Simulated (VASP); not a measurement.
# TiB2 (P6/mmm) in VASP: a series of runs, part 2 of 2

VASP 6.6.1. The steps go on from the part before.

## 4. Single point, LDA

This run uses another cell than the first one, of 8.18 Å³/atom.

Contents of INCAR:

```
ALGO = Normal ; EDIFF = 1E-6
ENCUT = 500 ; GGA = CA
GGA_COMPAT = F ; ISIF = 2
ISMEAR = 0 ; LASPH = T
LCHARG = T ; LELF = T
LREAL = F ; LVHAR = T
LWAVE = F ; NBANDS = 16
NELM = 120 ; PREC = Accurate
SIGMA = 0.1
```

Contents of KPOINTS:

```
k-points
0
Gamma
  9 9 6
```

Contents of POSCAR:

```
TiB2
1.0
    2.9951377451      0.0000000000      0.0000000000
   -1.4975688725      2.5938653751      0.0000000000
    0.0000000000      0.0000000000      3.1574986382
Ti B
1 2
Direct
    0.0000000000      0.0000000000      0.0000000000
    0.3333333333      0.6666666667      0.5000000000
    0.6666666667      0.3333333333      0.5000000000
```

Potentials or basis: VASP PAW LDA potentials, release 64 (Ti_sv, B).

Launch:

```bash
> cat potpaw_LDA.64/Ti_sv/POTCAR potpaw_LDA.64/B/POTCAR > POTCAR
> mpirun -np 1 vasp_std > vasp.out
```

OUTCAR:

```text
EDIFF = 1E-6
   ENCUT = 500
   GGA = CA
   ISIF = 2
   ISMEAR = 0
   LASPH = T
   LREAL = F
   NELM = 120
   PREC = Accurate

 ion  position               nearest neighbor table
   1  0.000  0.000  0.000-   2 2.34   3 2.34   2 2.34   3 2.34   2 2.34   2 2.34   3 2.34   3 2.34
                             3 2.34   3 2.34   2 2.34   2 2.34
   2  0.333  0.667  0.500-   3 1.73   3 1.73   3 1.73   1 2.34   1 2.34   1 2.34   1 2.34   1 2.34
                             1 2.34
   3  0.667  0.333  0.500-   2 1.73   2 1.73   2 1.73   1 2.34   1 2.34   1 2.34   1 2.34   1 2.34
                             1 2.34

  LATTYP: Found a hexagonal cell.
 ALAT       =     2.9951377451
 C/A-ratio  =     1.0542081557

  Lattice vectors:

 A1 = (   2.9951377451,   0.0000000000,   0.0000000000)
 A2 = (  -1.4975688725,   2.5938653751,   0.0000000000)
 A3 = (   0.0000000000,   0.0000000000,   3.1574986382)

Analysis of symmetry for initial positions (statically):
=====================================================================
 Subroutine PRICEL returns:
 Original cell was already a primitive cell.

 Routine SETGRP: Setting up the symmetry group for a
 hexagonal supercell.

 Subroutine GETGRP returns: Found 24 space group operations
 (whereof 24 operations were pure point group operations)
 out of a pool of 24 trial point group operations.

The static configuration has the point symmetry D_6h.

Analysis of symmetry for dynamics (positions and initial velocities):
=====================================================================
 Subroutine PRICEL returns:
 Original cell was already a primitive cell.

 Routine SETGRP: Setting up the symmetry group for a
 hexagonal supercell.

 Subroutine GETGRP returns: Found 24 space group operations
 (whereof 24 operations were pure point group operations)
 out of a pool of 24 trial point group operations.

The dynamic configuration has the point symmetry D_6h.

 Subroutine INISYM returns: Found 24 space group operations
 (whereof 24 operations are pure point group operations),
 and found     1 'primitive' translations

----------------------------------------------------------------------------------------

                                     Primitive cell

  volume of cell :      24.5306

  direct lattice vectors                    reciprocal lattice vectors
     2.995137745  0.000000000  0.000000000     0.333874461  0.192762510  0.000000000
    -1.497568873  2.593865375  0.000000000     0.000000000  0.385525020  0.000000000
     0.000000000  0.000000000  3.157498638     0.000000000  0.000000000  0.316706392

  length of vectors
     2.995137745  2.995137745  3.157498638     0.385525020  0.385525020  0.316706392

  position of ions in fractional coordinates (direct lattice)
     0.000000000  0.000000000  0.000000000
     0.333333333  0.666666667  0.500000000
     0.666666667  0.333333333  0.500000000

  ion indices of the primitive-cell ions
[... 22 lines left out ...]

  Shift w.r.t. Gamma in fractional coordinates (k-lattice)
     0.000000000  0.000000000  0.000000000

 Subroutine IBZKPT returns following result:
 ===========================================

 Found     48 irreducible k-points:

 Following reciprocal coordinates:
            Coordinates               Weight
  0.000000  0.000000  0.000000      1.000000
  0.111111 -0.000000  0.000000      6.000000
  0.222222 -0.000000  0.000000      6.000000
  0.333333  0.000000  0.000000      6.000000
  0.444444 -0.000000  0.000000      6.000000
  0.111111  0.111111  0.000000      6.000000
[... 16 lines left out ...]
  0.333333  0.222222  0.166667     24.000000
  0.333333  0.333333  0.166667      4.000000
 [... further k-points ...]
   k-points           NKPTS =     48   k-points in BZ     NKDIM =     48   number of bands    NBANDS=     16
   number of dos      NEDOS =    301   number of ions     NIONS =      3
   total plane-waves  NPLWV =  13824
   dimension x,y,z NGX =    24 NGY =   24 NGZ =   24
   dimension x,y,z NGXF=    48 NGYF=   48 NGZF=   48
   ions per type =               1   2
   NGX,Y,Z   is equivalent  to a cutoff of  13.32, 13.32, 12.64 a.u.
   NGXF,Y,Z  is equivalent  to a cutoff of  26.64, 26.64, 25.27 a.u.
 SYSTEM =  unknown system
   PREC   = accura    normal or accurate (medium, high low for compatibility)
   ISTART =      0    job   : 0-new  1-cont  2-samecut
   ICHARG =      2    charge: 1-file 2-atom 10-const
   ISPIN  =      1    spin polarized calculation?
   LNONCOLLINEAR =      F non collinear calculations
   LSORBIT =      F    spin-orbit coupling
   LASPH  =      T    aspherical Exc in radial PAW
   ENCUT  =  500.0 eV  36.75 Ry    6.06 a.u.   5.46  5.46  5.76*2*pi/ulx,y,z
   NELM   =    120;   NELMIN=  2; NELMDL= -5     # of ELM steps
   EDIFF  = 0.1E-05   stopping-criterion for ELM
   LREAL  =      F    real-space projection
   EDIFFG = 0.1E-04   stopping-criterion for IOM
   NSW    =      0    number of steps for IOM
   IBRION =     -1    ionic relax: 0-MD 1-quasi-New 2-CG
   NFREE  =      0    steps in history (QN), initial steepest desc. (CG)
   ISIF   =      2    stress and relaxation
   ISYM   =      2    0-nonsym 1-usesym 2-fastsym
   POTIM  = 0.5000    time-step for ionic-motion
   TEBEG  =    0.0;   TEEND  =   0.0 temperature during run
   PSTRESS=    0.0 pullay stress
   NELECT =      18.0000    total number of electrons
   NUPDOWN=      -1.0000    fix difference up-down
   EMIN   =  10.00;   EMAX   =-10.00  energy-range for DOS
   EFERMI =   0.00;   METHOD = LEGACY
   ISMEAR =     0;   SIGMA  =   0.10  broadening in eV -4-tet -1-fermi 0-gaus
   EFERMI_NEDOS =   21; number of points for ismear=-14 and -15
   IALGO  =     38    algorithm
   IMIX   =      4    mixing-type and parameters
     AMIX     =   0.40;   BMIX     =  1.00
     AMIX_MAG =   1.60;   BMIX_MAG =  1.00
  volume/ion in A,a.u.               =       8.18        55.18
  Fermi-wavevector in a.u.,A,eV,Ry     =   1.476601  2.790372 29.665475  2.180351
  Thomas-Fermi vector in A             =   2.591108
   LORBIT       =      0    0 simple, 1 ext, 2 COOP (PROOUT), +10 PAW based schemes
   GGA     = CA    functional components
   LHFCALC =     F    Hartree Fock is set to
   AEXX    =    0.0000 exact exchange contribution
   IVDW    =     0    specifies the selected vdW correction
   LEPSILON=     F    determine dielectric tensor
   LRPA    =     F    only Hartree local field effects (RPA)
 non-spin polarized calculation
 Gauss-broadening in eV      SIGMA  =   0.10
  energy-cutoff  :      500.00
  volume of cell :       24.53
 maximum number of plane-waves:       646
 NGX is ok and might be reduce to    24

 number of electron      18.0000000 magnetization

 Free energy of the ion-electron system (eV)
  ---------------------------------------------------
  ext. energy  EPLUGINS =         0.00000000
  ---------------------------------------------------
  free energy    TOTEN  =       -26.92124571 eV

  energy without entropy =      -26.92063752  energy(sigma->0) =      -26.92094161

 E-fermi :  10.4918     XC(G=0): -13.1710

 val. band max:       10.3195831211   @ k =   0.1111  -0.0000   0.5000
 cond. band min:      10.5634995849   @ k =   0.0000   0.0000   0.3333
 fundamental gap:      0.2439164638
 Fermi energy:        10.4917542113

 k-point     1 :       0.0000    0.0000    0.0000
  band No.  band energies     occupation
      1     -45.6917      2.00000
      2     -22.4370      2.00000
      3     -22.0973      2.00000
      4     -22.0973      2.00000
      5      -3.0921      2.00000
      6       7.6687      2.00000
[... 433 lines left out ...]
      3     -22.4207      2.00000
      4     -22.4011      2.00000
      5       2.0912      2.00000
      6       2.0912      2.00000
[... 8 lines left out ...]
     15      21.5252      0.00000
     16      21.5449      0.00000

 [... further k-points ...]

------------------------ aborting loop because EDIFF is reached ----------------------------------------

  FORCE on cell =-STRESS in cart. coord.  units (eV):
  Direction    XX          YY          ZZ          XY          YZ          ZX
  --------------------------------------------------------------------------------------
  -------------------------------------------------------------------------------------
  Total        0.0797179      0.0797179      0.0820919      0.0000000     -0.0000000     -0.0000000
  in kB        5.2066560      5.2066560      5.3617139      0.0000000     -0.0000000     -0.0000000
  external PRESSURE =       5.2583420 kB  Pullay stress =       0.0000000 kB

 VOLUME and BASIS-vectors are now :
 -----------------------------------------------------------------------------
  energy-cutoff  :      500.00
  volume of cell :       24.53
      direct lattice vectors                 reciprocal lattice vectors
     2.995137745  0.000000000  0.000000000     0.333874461  0.192762510  0.000000000
    -1.497568873  2.593865375  0.000000000     0.000000000  0.385525020  0.000000000
     0.000000000  0.000000000  3.157498638     0.000000000  0.000000000  0.316706392

 POSITION                                       TOTAL-FORCE (eV/Angst)
 -----------------------------------------------------------------------------------
      0.00000      0.00000      0.00000        -0.000000     -0.000000      0.000000
     -0.00000      1.72924      1.57875         0.000000     -0.000000      0.000000
      1.49757      0.86462      1.57875        -0.000000      0.000000      0.000000
 -----------------------------------------------------------------------------------
    total drift:                               -0.000000      0.000000      0.000000

  FREE ENERGIE OF THE ION-ELECTRON SYSTEM (eV)
  ---------------------------------------------------
  free  energy   TOTEN  =       -26.9212457086 eV

  energy  without entropy=      -26.9206375170  energy(sigma->0) =      -26.92094161
```

OSZICAR:

```text
N       E                     dE             d eps       ncg     rms          rms(c)
DAV:   1     0.115581792642E+03    0.11558E+03   -0.88171E+03  1536   0.126E+03
DAV:   2    -0.254405881775E+02   -0.14102E+03   -0.13576E+03  1672   0.334E+02
DAV:   3    -0.320608533153E+02   -0.66203E+01   -0.65598E+01  2192   0.712E+01
DAV:   4    -0.322070265562E+02   -0.14617E+00   -0.14611E+00  1904   0.967E+00
DAV:   5    -0.322115451697E+02   -0.45186E-02   -0.45185E-02  2152   0.143E+00    0.173E+01
DAV:   6    -0.269421668778E+02    0.52694E+01   -0.20630E+01  2128   0.498E+01    0.381E+00
DAV:   7    -0.269232491031E+02    0.18918E-01   -0.11096E+00  1616   0.122E+01    0.354E+00
DAV:   8    -0.269212262792E+02    0.20228E-02   -0.73500E-02  2416   0.225E+00    0.912E-01
DAV:   9    -0.269216039888E+02   -0.37771E-03   -0.26840E-02  1928   0.220E+00    0.252E-01
DAV:  10    -0.269212849225E+02    0.31907E-03   -0.30748E-03  2152   0.672E-01    0.740E-02
DAV:  11    -0.269212544580E+02    0.30465E-04   -0.27154E-04  1888   0.162E-01    0.724E-02
DAV:  12    -0.269212459663E+02    0.84917E-05   -0.58855E-05  1920   0.885E-02    0.712E-03
DAV:  13    -0.269212457086E+02    0.25772E-06   -0.34861E-06  1688   0.167E-02
   1 F= -.26921246E+02 E0= -.26920942E+02  d E =-.608192E-03
```

It took 12 s on 1 thread of Intel Xeon 8481C, shared host; peak memory 0.14 GiB.

What came out:

| Item | Value |
| --- | --- |
| Free energy | -26.9212 eV |
| Pressure | 0.5 GPa |
| Band gap on the k mesh | zero (bands 9 and 10 overlap by 0.40 eV) |

## 5. Overview

| task | cell | k mesh | gap on the mesh (eV) | pressure (GPa) |
| --- | --- | --- | --- | --- |
| single point | a = 3.029, b = 3.029, c = 3.228 Å, angles 90.0, 90.0, 120.0°, 3 atoms | 6 × 6 × 6 | none | -10.5 |
| relaxation of cell and atoms | relaxed from a = 3.029, b = 3.029, c = 3.228 Å, angles 90.0, 90.0, 120.0°, 3 atoms | 9 × 9 × 6 | none | 0.2 |
| single point | a = 2.995, b = 2.995, c = 3.157 Å, angles 90.0, 90.0, 120.0°, 3 atoms | 9 × 9 × 6 | none | 0.5 |

Alike in all rows: level LDA; potentials or basis VASP PAW LDA potentials, release 64 (Ti_sv, B); no spin polarisation; cutoff (eV) 500; smearing gaussian 0.1 eV.

Caveats: some runs use coarse meshes.

Total energies depend on the potentials used, so only differences within one code and one set of settings carry meaning.

The gap in the log of VASP goes by the Fermi energy; the results here count the filled bands.